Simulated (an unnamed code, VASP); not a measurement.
## One calculation of KSrZrSbO6, two programs

The input POSCAR:

```
KSrZrSbO6
1.0
    4.0562516584      0.0000000000     -4.0562516584
   -4.0562516584      0.0000000000     -4.0562516584
    0.0000000000      8.1125033168      0.0000000000
Zr K O Sb Sr
2 2 12 2 2
Direct
    0.0000000000      0.0000000000      0.0000000000
    0.5000000000      0.5000000000      0.5000000000
    0.5000000000      0.0000000000      0.7500000000
    0.0000000000      0.5000000000      0.2500000000
    0.2562287043      0.7437712957      0.0000000000
    0.7562287043      0.2437712957      0.5000000000
    0.7437712957      0.2562287043      0.0000000000
    0.2437712957      0.7562287043      0.5000000000
    0.5000000000      0.5000000000      0.7562287043
    0.0000000000      0.0000000000      0.2562287043
    0.5000000000      0.5000000000      0.2437712957
    0.0000000000      0.0000000000      0.7437712957
    0.7437712957      0.7437712957      0.0000000000
    0.2437712957      0.2437712957      0.5000000000
    0.2562287043      0.2562287043      0.0000000000
    0.7562287043      0.7562287043      0.5000000000
    0.5000000000      0.5000000000      0.0000000000
    0.0000000000      0.0000000000      0.5000000000
    0.5000000000      0.0000000000      0.2500000000
    0.0000000000      0.5000000000      0.7500000000
```

The input INCAR.step1:

```
SYSTEM = KSrZrSbO6
ALGO = Normal
EDIFF = 1E-4
ENCUT = 520
GGA = PE
ISMEAR = 0
LASPH = .TRUE.
LCHARG = .FALSE.
LREAL = Auto
LWAVE = .TRUE.
NBANDS = 88
NELM = 80
PREC = Accurate
SIGMA = 0.02
```

File INCAR.step2:

```
SYSTEM = KSrZrSbO6
ALGO = Normal
EDIFF = 1E-6
ENCUT = 520
ISIF = 2
ISMEAR = 0
ISTART = 1
LASPH = .TRUE.
LCHARG = .FALSE.
LMIXTAU = .TRUE.
LREAL = Auto
LWAVE = .FALSE.
METAGGA = R2SCAN
NBANDS = 88
NELM = 80
PREC = Accurate
SIGMA = 0.02
```

File KPOINTS:

```
k-points
0
G
  4 4 2
  0 0 0
```

Input for the unnamed code:

```yaml
crystal:
  lattice:
    - [4.0562516584, 0.0, -4.0562516584]
    - [-4.0562516584, 0.0, -4.0562516584]
    - [0.0, 8.1125033168, 0.0]
  atoms:
    - { symbol: Zr, position: [0.0, 0.0, 0.0] }
    - { symbol: Zr, position: [0.5, 0.5, 0.5] }
    - { symbol: K, position: [0.5, 0.0, 0.75] }
    - { symbol: K, position: [0.0, 0.5, 0.25] }
    - { symbol: O, position: [0.2562287043, 0.7437712957, 0.0] }
    - { symbol: O, position: [0.7562287043, 0.2437712957, 0.5] }
    - { symbol: O, position: [0.7437712957, 0.2562287043, 0.0] }
    - { symbol: O, position: [0.2437712957, 0.7562287043, 0.5] }
    - { symbol: O, position: [0.5, 0.5, 0.7562287043] }
    - { symbol: O, position: [0.0, 0.0, 0.2562287043] }
    - { symbol: O, position: [0.5, 0.5, 0.2437712957] }
    - { symbol: O, position: [0.0, 0.0, 0.7437712957] }
    - { symbol: O, position: [0.7437712957, 0.7437712957, 0.0] }
    - { symbol: O, position: [0.2437712957, 0.2437712957, 0.5] }
    - { symbol: O, position: [0.2562287043, 0.2562287043, 0.0] }
    - { symbol: O, position: [0.7562287043, 0.7562287043, 0.5] }
    - { symbol: Sb, position: [0.5, 0.5, 0.0] }
    - { symbol: Sb, position: [0.0, 0.0, 0.5] }
    - { symbol: Sr, position: [0.5, 0.0, 0.25] }
    - { symbol: Sr, position: [0.0, 0.5, 0.75] }
basis:
  ecutwfc: 500
  xc_grid: 3
kpoints:
  mp_grid: { grid: [4, 4, 2] }
hamiltonian:
  xc: r2scan
scf:
  occupations: { method: gaussian, width: 0.02 }
output:
  forces: true
  eigenvalues: true
  stress: true
```

Alike in both runs: task single point; functional r2SCAN; k mesh 4 × 4 × 2; occupations gaussian, width 0.02 eV; no spin polarisation.

```csv
,VASP,unnamed code
version,VASP 6.6.1,unnamed code
potentials or method,"VASP PAW PBE potentials, release 64 (Zr_sv, K_sv, O, Sb, Sr_sv)","scalar-relativistic, plane waves, PAW"
plane-wave cutoff (eV),520,500
valence electrons in the cell,144,164
```

The unnamed code gave:

- gap on the k mesh at the Fermi level (eV): 4.19
- pressure (GPa): 0.0

Q: What did VASP give for the same quantities?

A: gap on the k mesh at the Fermi level (eV): 4.11; pressure (GPa): 0.4.

VASP's potentials were made for PBE, not for r2SCAN. VASP's potentials hold 144 valence electrons a cell and the unnamed code's 164, so a difference there can come from the potentials and not from the codes.

Spin-orbit coupling is off throughout.

Cost of the runs:

- unnamed code: 6.2 s of wall time on 8 threads of an Arm Neoverse V2, started by `dft run input.yaml --threads 8 --pin off --max-ram 14336MiB --backend cpu --events-out ev --progress --plain --runs-dir out`.

Each run was timed once on a host shared with other jobs, which can slow it. A run may also have computed things that aren't shown. The unnamed code was a development build.
